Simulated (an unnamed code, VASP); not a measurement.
# Zn in VASP and in the unnamed code

```
Zn
1.0
     2.58485    0.00000    0.00000
    -1.29243    2.23855    0.00000
     0.00000    0.00000    4.94670
Zn
2
Direct
  0.33333 0.66667 0.25000
  0.66667 0.33333 0.75000
```

Change from the starting cell: strain -0.0300 x Voigt [1, 1, 0, 0, 0, 0], atoms carried along.

Alike in both runs: task single point; functional PBE; k mesh 24 × 24 × 10; occupations gaussian, width 0.15 eV; no spin polarisation.

|  | VASP | unnamed code |
| --- | --- | --- |
| version | VASP 6.6.1 | unnamed code |
| potentials or method | VASP PAW PBE potentials, release 64 (Zn) | scalar-relativistic, plane waves, PAW |
| plane-wave cutoff (eV) | 520 | 420 |
| valence electrons in the cell | 24 | 24 |

VASP gave:

```
gap on the k mesh at the Fermi level (eV)                     : none
pressure (GPa)                                                : 6.2
traceless stress, the component that is largest in VASP (GPa) : -2.02
```

Estimate the unnamed code's values.

gap on the k mesh at the Fermi level (eV): none; pressure (GPa): 5.8; traceless stress, the component that is largest in VASP (GPa): -1.81.

A gap of «none» marks a metal or a gap that the smearing closes. With one functional, cell and mesh, what is left measures potentials, basis and numerics.

Run times:

- unnamed code: 8.6 s of wall time on 1 thread of an Arm Neoverse V1, started by `dft run input.yaml --threads 1 --pin off --max-ram 2560MiB --backend cpu --events-out ev --progress --plain --runs-dir out`.

Each time is that of a single run on a host shared with other jobs, which can slow it. A time includes anything else that the run computed. The unnamed code was a development build.
